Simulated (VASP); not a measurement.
Here is a VASP 6.6.1 calculation.

INCAR

```
SYSTEM = Fe
ALGO     = All            ! electronic algorithm
EDIFF    = 1E-6           ! SCF threshold, eV
ENCUT    = 540            ! plane-wave cutoff, eV
GGA      = PE             ! functional
GGA_COMPAT= .FALSE.      
ISEARCH  = 1            
ISIF     = 2              ! what is computed and relaxed
ISMEAR   = 0              ! smearing method
ISPIN    = 2              ! spin polarisation
KPAR     = 4            
LASPH    = .TRUE.         ! aspherical terms in the spheres
LCHARG   = .TRUE.         ! write CHGCAR
LMAXMIX  = 4              ! l up to which the mixer works
LORBIT   = 11             ! projections on sites
LREAL    = .FALSE.        ! projectors in reciprocal space
LVHAR    = .TRUE.       
LWAVE    = .FALSE.        ! write WAVECAR
MAGMOM   = 2.5            ! initial moments
NBANDS   = 14             ! bands
NELM     = 300            ! most SCF steps
PREC     = Accurate       ! precision mode
SIGMA    = 0.05           ! smearing width, eV
```

The input KPOINTS:

```
k-points
0
G
  20 20 20
  0 0 0
```

Contents of POSCAR:

```
Fe
1.0
    0.0000000000      1.8079891795      1.8079891795
    1.8079891795      0.0000000000      1.8079891795
    1.8079891795      1.8079891795      0.0000000000
Fe
1
Direct
    0.0000000000      0.0000000000      0.0000000000
```

Potentials or basis: VASP PAW PBE potentials, release 64 (Fe).

Command:

```console
$ cat potpaw_PBE.64/Fe/POTCAR > POTCAR
$ mpirun -np 4 vasp_std > vasp.out
```

(1) Estimate the pressure.

(2) Estimate the site moments.

Answers

(1) 3.7 GPa.

(2) Fe +2.59 μB.

Caveat: the cell stands under pressure.

The PBE single point behind this needed 68 s of wall time on 4 MPI ranks of Intel Xeon Platinum 8175M (Skylake/Cascade Lake). The host was shared, so the time is rough.
